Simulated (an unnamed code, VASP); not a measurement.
**One calculation of SnO, two programs**

The input INCAR:

```
PREC = Accurate
ENCUT = 520
EDIFF = 1E-6
ISMEAR = 0
SIGMA = 0.15
LREAL = F
LASPH = T
NELM = 100
ALGO = Normal
ISIF = 2
LWAVE = F
LCHARG = F
GGA = PS
NBANDS = 28
```

KPOINTS

```
Automatic mesh
0
Gamma
  12 12 10
```

The input POSCAR:

```
SnO
1.0
    3.5013834051      0.0000000000      0.0000000000
    0.0000000000      3.5013834051      0.0000000000
    0.0000000000      0.0000000000      4.9351999095
Sn O
2 2
Direct
    0.0000000000      0.5000000000      0.2425296443
    0.5000000000      0.0000000000      0.7574703557
    0.0000000000      0.0000000000      0.0000000000
    0.5000000000      0.5000000000      0.0000000000
```

Input for the unnamed code:

```yaml
crystal:
  lattice:
    - [3.5013834051, 0.0, 0.0]
    - [0.0, 3.5013834051, 0.0]
    - [0.0, 0.0, 4.9351999095]
  atoms:
    - { symbol: Sn, position: [0.0, 0.5, 0.2425296443] }
    - { symbol: Sn, position: [0.5, 0.0, 0.7574703557] }
    - { symbol: O, position: [0.0, 0.0, 0.0] }
    - { symbol: O, position: [0.5, 0.5, 0.0] }
basis:
  ecutwfc: 520.0
kpoints:
  mp_grid: { grid: [12, 12, 10] }
hamiltonian:
  xc: pbesol
scf:
  occupations: { method: gaussian, width: 0.15 }
output:
  forces: true
  stress: true
  eigenvalues: true
```

Alike in both runs: task single point; functional PBEsol; k mesh 12 × 12 × 10; occupations gaussian, width 0.15 eV; no spin polarisation.

|  | VASP | unnamed code |
| --- | --- | --- |
| version | VASP 6.6.1 | unnamed code |
| potentials or method | VASP PAW PBE potentials, release 64 (Sn_d, O) | scalar-relativistic, plane waves, PAW |
| plane-wave cutoff (eV) | 520 | 520 |
| valence electrons in the cell | 40 | 40 |

|  | VASP | unnamed code | unnamed code less VASP |
| --- | --- | --- | --- |
| gap on the k mesh at the Fermi level (eV) | none | none | - |
| pressure (GPa) | 19.5 | 19.1 | -0.47 |
| traceless stress, the component that is largest in VASP (GPa) | -10.43 | -10.50 | -0.075 |
| rms of the force components (eV/Å) | 0.661 | 0.610 | -0.0510 |

VASP's potentials were made for PBE, not for PBEsol. Atom by atom the forces differ by 0.051 eV/Å (rms over components). A gap of «none» marks a metal or a gap that the smearing closes. The functional is the same, so the differences come from potentials, cutoffs and numerics.

Run times:

|  | unnamed code | VASP |
| --- | --- | --- |
| wall time | 16 s | not given |
| run on | 1 thread | 1 core |
| processor | Intel Xeon Platinum 8259CL (Skylake/Cascade Lake) | Intel Xeon 6975P-C (Granite Rapids) |
| launch command | `dft run input.yaml --threads 1 --pin off --max-ram 2048MiB --backend cpu --events-out ev --progress --plain --runs-dir out` | `mpirun -np 1 vasp_std > vasp.out` |

Each run was timed once on a host shared with other jobs, which can slow it. A time includes anything else that the run computed. The unnamed code was a development build.
